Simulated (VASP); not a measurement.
# Li3AuO (Pm-3m) in VASP: single point with PBEsol

Aim: the single point of Li3AuO with PBEsol.

Program: VASP 6.6.1. These are calculated values, not measurements. Logs are shortened: lines on timing, memory, paths and dates and some standing lists are left out, and cuts for length are marked.

## (1) The cell of the first run

Symmetry: Pm-3m, No. 221, cubic system. The conventional cell has a = 3.840 Å, b = 3.840 Å, c = 3.840 Å, α = 90.00°, β = 90.00°, γ = 90.00°. Within 2.5 Å of Li (site symmetry 4/mmm) lie 2 O at 1.92 Å. Within 3.6 Å of Au (site symmetry m-3m) lie 12 Li at 2.72 Å and 8 O at 3.33 Å. Within 2.5 Å of O (site symmetry m-3m) lie 6 Li at 1.92 Å.

## (2) Single point, PBEsol, non-collinear spin, zero start, spin-orbit coupling

Input file INCAR:

```
SYSTEM = Li3AuO
PREC     = Accurate       ! precision mode
ENCUT    = 750            ! plane-wave cutoff, eV
EDIFF    = 1E-6           ! SCF threshold, eV
ISMEAR   = -1             ! smearing method
SIGMA    = 0.1            ! smearing width, eV
LREAL    = .False.        ! projectors in reciprocal space
LASPH    = .True.         ! aspherical terms in the spheres
NELM     = 200            ! most SCF steps
ALGO     = Normal         ! electronic algorithm
ISIF     = 2              ! what is computed and relaxed
LWAVE    = .False.        ! write WAVECAR
LCHARG   = .False.        ! write CHGCAR
MAGMOM   = 0 0 0 0 0 0 0 0 0 0 0 0 0 0 0 ! initial moments
LORBIT   = 11             ! projections on sites
LSORBIT  = .True.         ! spin-orbit coupling
GGA_COMPAT= .False.      
LORBMOM  = .True.       
LMAXMIX  = 4              ! l up to which the mixer works
GGA      = PS             ! functional
NBANDS   = 41             ! bands
```

Input file KPOINTS:

```
regular mesh
0
Gamma
  6 6 6
  0 0 0
```

Input file POSCAR:

```
Li3AuO
1.0
    3.8396890000      0.0000000000      0.0000000000
    0.0000000000      3.8396890000      0.0000000000
    0.0000000000      0.0000000000      3.8396890000
Li Au O
3 1 1
Direct
    0.5000000000      0.0000000000      0.0000000000
    0.0000000000      0.5000000000      0.0000000000
    0.0000000000      0.0000000000      0.5000000000
    0.5000000000      0.5000000000      0.5000000000
    0.0000000000      0.0000000000      0.0000000000
```

Potentials or basis: VASP PAW PBE potentials, release 64 (Li_sv, Au, O).

Run with:

```
cat potpaw_PBE.64/Li_sv/POTCAR potpaw_PBE.64/Au/POTCAR potpaw_PBE.64/O/POTCAR > POTCAR
mpirun -np 1 vasp_ncl > vasp.out
```

OUTCAR:

```text
SYSTEM = Li3AuO
   PREC = Accurate
   ENCUT = 750
   EDIFF = 1E-6
   ISMEAR = -1
   LREAL = .False.
   LASPH = .True.
   NELM = 200
   ISIF = 2
   LORBIT = 11
   LSORBIT = .True.
   GGA = PS

 ion  position               nearest neighbor table
   1  0.500  0.000  0.000-   5 1.92   5 1.92   4 2.72   4 2.72   4 2.72   4 2.72
   2  0.000  0.500  0.000-   5 1.92   5 1.92   4 2.72   4 2.72   4 2.72   4 2.72
   3  0.000  0.000  0.500-   5 1.92   5 1.92   4 2.72   4 2.72   4 2.72   4 2.72
   4  0.500  0.500  0.500-   1 2.72   2 2.72   3 2.72   1 2.72   2 2.72   1 2.72   3 2.72   1 2.72
                             2 2.72   3 2.72   2 2.72   3 2.72
   5  0.000  0.000  0.000-   1 1.92   2 1.92   3 1.92   3 1.92   2 1.92   1 1.92

  LATTYP: Found a simple cubic cell.
 ALAT       =     3.8396890000

  Lattice vectors:

 A1 = (   3.8396890000,   0.0000000000,   0.0000000000)
 A2 = (   0.0000000000,   3.8396890000,   0.0000000000)
 A3 = (   0.0000000000,   0.0000000000,   3.8396890000)

Analysis of symmetry for initial positions (statically):
=====================================================================
 Subroutine PRICEL returns:
 Original cell was already a primitive cell.

 Routine SETGRP: Setting up the symmetry group for a
 simple cubic supercell.

 Subroutine GETGRP returns: Found 48 space group operations
 (whereof 48 operations were pure point group operations)
 out of a pool of 48 trial point group operations.

The static configuration has the point symmetry O_h .

Analysis of symmetry for dynamics (positions and initial velocities):
=====================================================================
 Subroutine PRICEL returns:
 Original cell was already a primitive cell.

 Routine SETGRP: Setting up the symmetry group for a
 simple cubic supercell.

 Subroutine GETGRP returns: Found 48 space group operations
 (whereof 48 operations were pure point group operations)
 out of a pool of 48 trial point group operations.

The dynamic configuration has the point symmetry O_h .

Analysis of structural, dynamic, and magnetic symmetry:
=====================================================================
 Subroutine PRICEL returns:
 Original cell was already a primitive cell.

 Routine SETGRP: Setting up the symmetry group for a
 simple cubic supercell.

 Subroutine GETGRP returns: Found 48 space group operations
 (whereof 48 operations were pure point group operations)
 out of a pool of 48 trial point group operations.

The overall configuration has the point symmetry O_h .

 Subroutine INISYM returns: Found 48 space group operations
 (whereof 48 operations are pure point group operations),
[... 1009 lines left out ...]
  free  energy   TOTEN  =       -21.0806788097 eV

  energy  without entropy=      -21.0786005718  energy(sigma->0) =      -21.07963969

 orbital moment (x)

 # of ion     p       d       tot
 ----------------------------------------
  1         0.000   0.000   0.000
  2        -0.000   0.000  -0.000
  3         0.000   0.000   0.000
  4         0.000   0.000   0.000
  5         0.000   0.000   0.000
 ----------------------------------------
            0.000   0.000   0.000

 orbital moment (y)

 # of ion     p       d       tot
 ----------------------------------------
  1        -0.000   0.000  -0.000
  2         0.000   0.000   0.000
  3         0.000   0.000   0.000
  4         0.000  -0.000  -0.000
  5         0.000   0.000   0.000
 ----------------------------------------
            0.000  -0.000  -0.000

 orbital moment (z)

 # of ion     p       d       tot
 ----------------------------------------
  1        -0.000   0.000  -0.000
  2        -0.000   0.000  -0.000
  3         0.000   0.000   0.000
  4         0.000   0.000   0.000
  5         0.000   0.000   0.000
 ----------------------------------------
           -0.000   0.000   0.000

 Spin-Orbit-Coupling matrix elements

 Ion:    1  E_soc:     -0.0000002
 l=   1
     0.0000000    -0.0000001     0.0000000
    -0.0000001     0.0000000     0.0000000
     0.0000000     0.0000000     0.0000000
 l=   2
     0.0000000     0.0000000     0.0000000     0.0000000     0.0000000
     0.0000000     0.0000000     0.0000000     0.0000000     0.0000000
     0.0000000     0.0000000     0.0000000     0.0000000     0.0000000
     0.0000000     0.0000000     0.0000000     0.0000000     0.0000000
     0.0000000     0.0000000     0.0000000     0.0000000     0.0000000
 l=   3
     0.0000000     0.0000000     0.0000000     0.0000000     0.0000000     0.0000000     0.0000000
     0.0000000     0.0000000     0.0000000     0.0000000     0.0000000     0.0000000     0.0000000
     0.0000000     0.0000000     0.0000000     0.0000000     0.0000000     0.0000000     0.0000000
     0.0000000     0.0000000     0.0000000     0.0000000     0.0000000     0.0000000     0.0000000
[... 69 lines left out ...]
 l=   2
     0.0000000     0.0000000     0.0000000     0.0000000     0.0000000
     0.0000000     0.0000000     0.0000000     0.0000000     0.0000000
     0.0000000     0.0000000     0.0000000     0.0000000     0.0000000
     0.0000000     0.0000000     0.0000000     0.0000000     0.0000000
     0.0000000     0.0000000     0.0000000     0.0000000     0.0000000
 l=   3
     0.0000000     0.0000000     0.0000000     0.0000000     0.0000000     0.0000000     0.0000000
     0.0000000     0.0000000     0.0000000     0.0000000     0.0000000     0.0000000     0.0000000
     0.0000000     0.0000000     0.0000000     0.0000000     0.0000000     0.0000000     0.0000000
     0.0000000     0.0000000     0.0000000     0.0000000     0.0000000     0.0000000     0.0000000
     0.0000000     0.0000000     0.0000000     0.0000000     0.0000000     0.0000000     0.0000000
     0.0000000     0.0000000     0.0000000     0.0000000     0.0000000     0.0000000     0.0000000
     0.0000000     0.0000000     0.0000000     0.0000000     0.0000000     0.0000000     0.0000000

 total charge

# of ion       s       p       d       tot
------------------------------------------
    1        2.034   0.083   0.000   2.117
    2        2.034   0.083   0.000   2.117
    3        2.034   0.083   0.000   2.117
    4        0.852   0.098   8.801   9.751
    5        1.547   3.435   0.000   4.982
--------------------------------------------------
tot          8.501   3.783   8.801  21.085

 magnetization (x)

# of ion       s       p       d       tot
------------------------------------------
    1       -0.000  -0.000   0.000  -0.000
    2        0.000   0.000   0.000   0.000
    3       -0.000  -0.000   0.000  -0.000
    4        0.000   0.000   0.000   0.000
    5       -0.000   0.000   0.000   0.000
--------------------------------------------------
tot         -0.000  -0.000   0.000  -0.000

 magnetization (y)

# of ion       s       p       d       tot
------------------------------------------
    1       -0.000  -0.000   0.000  -0.000
    2       -0.000   0.000   0.000  -0.000
    3        0.000  -0.000   0.000   0.000
    4       -0.000  -0.000  -0.000  -0.000
    5       -0.000   0.000   0.000   0.000
--------------------------------------------------
tot         -0.000   0.000  -0.000  -0.000

 magnetization (z)

# of ion       s       p       d       tot
------------------------------------------
    1       -0.000   0.000   0.000  -0.000
    2       -0.000  -0.000   0.000  -0.000
    3       -0.000   0.000   0.000  -0.000
    4        0.000   0.000   0.000   0.000
    5        0.000   0.000   0.000   0.000
--------------------------------------------------
tot         -0.000   0.000   0.000  -0.000
```

Run time: 6.3 min. Hardware: 1 thread of Intel Xeon 8259CL, shared host; peak memory 0.45 GiB.

Results:

* Free energy: -21.0807 eV
* Pressure: 3.0 GPa
* Net moment: 0.00 μB per cell
* Valence electrons inside the program's atomic spheres: Li 2.12; Au 9.75; O 4.98

Moments on the atoms (μB; x, y, z):
```
Li  0.00 0.00 0.00
Li  0.00 0.00 0.00
Li  0.00 0.00 0.00
Au  0.00 0.00 0.00
O   0.00 0.00 0.00
```

Caveat: the cell stands under pressure; the PAW data sets were made with another functional, which shifts forces and pressure a little.
